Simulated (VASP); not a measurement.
Wanted: the native input for a VASP 6.6.1 run.

```
Task                   : single point
Functional             : r2SCAN
Dispersion             : D3(BJ)
Potentials or basis    : VASP PAW PBE potentials, release 64 (W_sv, C, H)
Cutoff                 : 520 eV
k mesh                 : 3 × 3 × 1
Occupations            : fermi-dirac, width 0.15 eV
Spin                   : no spin polarisation
Dipole correction      : no
Further INCAR settings : LREAL = Auto; ALGO = Normal; EDIFF = 1e-07; NBANDS = 86
```

The system is HW8C8, a slab with vacuum.

```
W C H
1.0
     5.80340    0.00000    0.00000
    -2.90170    5.02589    0.00000
     0.00000    0.00000   15.25085
W C H
8 8 1
Direct
  0.00000 0.00000 0.06557
  0.99581 0.96530 0.25176
  0.00000 0.49999 0.06557
  0.00159 0.48953 0.25860
  0.50000 0.00000 0.06557
  0.51954 0.99431 0.26031
  0.49999 0.49999 0.06557
  0.48329 0.49623 0.24575
  0.31671 0.16883 0.15777
  0.31323 0.12971 0.32397
  0.29318 0.68744 0.15148
  0.32139 0.62604 0.32930
  0.87059 0.17617 0.15251
  0.86545 0.17553 0.32910
  0.82731 0.67560 0.15132
  0.79087 0.60855 0.33334
  0.72132 0.50650 0.39910
```

These files were run (other wordings do the same):

POSCAR

```
HW8C8
1.0
    5.8034000000      0.0000000000      0.0000000000
   -2.9017000000      5.0258920000      0.0000000000
    0.0000000000      0.0000000000     15.2508500000
W C H
8 8 1
Direct
    0.0000000000      0.0000000000      0.0655701158
   -0.0041854574     -0.0347003079      0.2517630165
    0.0000040393      0.4999908474      0.0655701158
    0.0015947236      0.4895250435      0.2586019796
    0.5000000000      0.0000000000      0.0655701158
    0.5195381643     -0.0056905321      0.2603068026
    0.4999868081      0.4999908474      0.0655701158
    0.4832876455      0.4962303209      0.2457502369
    0.3167077380      0.1688257527      0.1577748126
    0.3132258034      0.1297083184      0.3239688280
    0.2931807409      0.6874401599      0.1514800814
    0.3213934633      0.6260381242      0.3292996784
    0.8705906729      0.1761677330      0.1525095323
    0.8654475635      0.1755310301      0.3290964110
    0.8273068843      0.6756014654      0.1513161561
    0.7908684113      0.6085486915      0.3333387975
    0.7213190190      0.5064971551      0.3990990666
```

INCAR.step1

```
SYSTEM = HW8C8
PREC     = Accurate       ! precision mode
ENCUT    = 520            ! plane-wave cutoff, eV
ISMEAR   = -1             ! smearing method
SIGMA    = 0.15           ! smearing width, eV
LREAL    = Auto         
LASPH    = .True.         ! aspherical terms in the spheres
NELM     = 80             ! most SCF steps
NBANDS   = 86             ! bands
GGA      = PE             ! functional
ALGO     = Normal         ! electronic algorithm
EDIFF    = 1E-4           ! SCF threshold, eV
LWAVE    = .True.         ! write WAVECAR
LCHARG   = .False.        ! write CHGCAR
```

INCAR.step2

```
SYSTEM = HW8C8
PREC     = Accurate       ! precision mode
ENCUT    = 520            ! plane-wave cutoff, eV
EDIFF    = 1E-7           ! SCF threshold, eV
ISMEAR   = -1             ! smearing method
SIGMA    = 0.15           ! smearing width, eV
LREAL    = Auto         
LASPH    = .True.         ! aspherical terms in the spheres
NELM     = 80             ! most SCF steps
ALGO     = Normal         ! electronic algorithm
ISIF     = 2              ! what is computed and relaxed
LWAVE    = .False.        ! write WAVECAR
LCHARG   = .True.         ! write CHGCAR
METAGGA  = R2SCAN         ! meta-GGA
LMIXTAU  = .True.       
IVDW     = 12             ! dispersion correction
VDW_S6   = 1.0          
VDW_S8   = 0.78981345   
VDW_A1   = 0.49484001   
VDW_A2   = 5.73083694   
LELF     = .True.         ! ELF
LVHAR    = .True.       
NBANDS   = 86             ! bands
ISTART   = 1
```

KPOINTS

```
Automatic mesh
0
Gamma
  3 3 1
  0 0 0
```

Potentials or basis: VASP PAW PBE potentials, release 64 (W_sv, C, H).

The run is started by

```console
$ cat potpaw_PBE.64/W_sv/POTCAR potpaw_PBE.64/C/POTCAR potpaw_PBE.64/H/POTCAR > POTCAR
$ cp INCAR.step1 INCAR
$ mpirun -np 1 vasp_std > vasp.out
$ cp INCAR.step2 INCAR
$ mpirun -np 1 vasp_std > vasp.out
```

It gave:

* Largest force: 3.753 eV/Å
* Band gap on the k mesh: zero (an odd number of electrons rules out a gap without spin polarisation)
* Dispersion energy per atom: -0.115 eV

Caveat: the k points lie up to 0.42 Å⁻¹ apart, too coarse for converged energies and pressures of a metal; the atoms stand as in a frame of molecular dynamics; there is no dipole correction, which matters where the two faces differ; the PAW data sets were made with another functional, which shifts forces and pressure a little; spin-orbit coupling is left out, which moves the levels of the heavy elements; an odd number of electrons without spin polarisation forces a metal; a magnetic or distorted state may lie lower.

Run time: 42 min on 1 thread of Oxide Virtual Turin-like Processor, with other jobs on the host, peak memory 0.7 GiB.
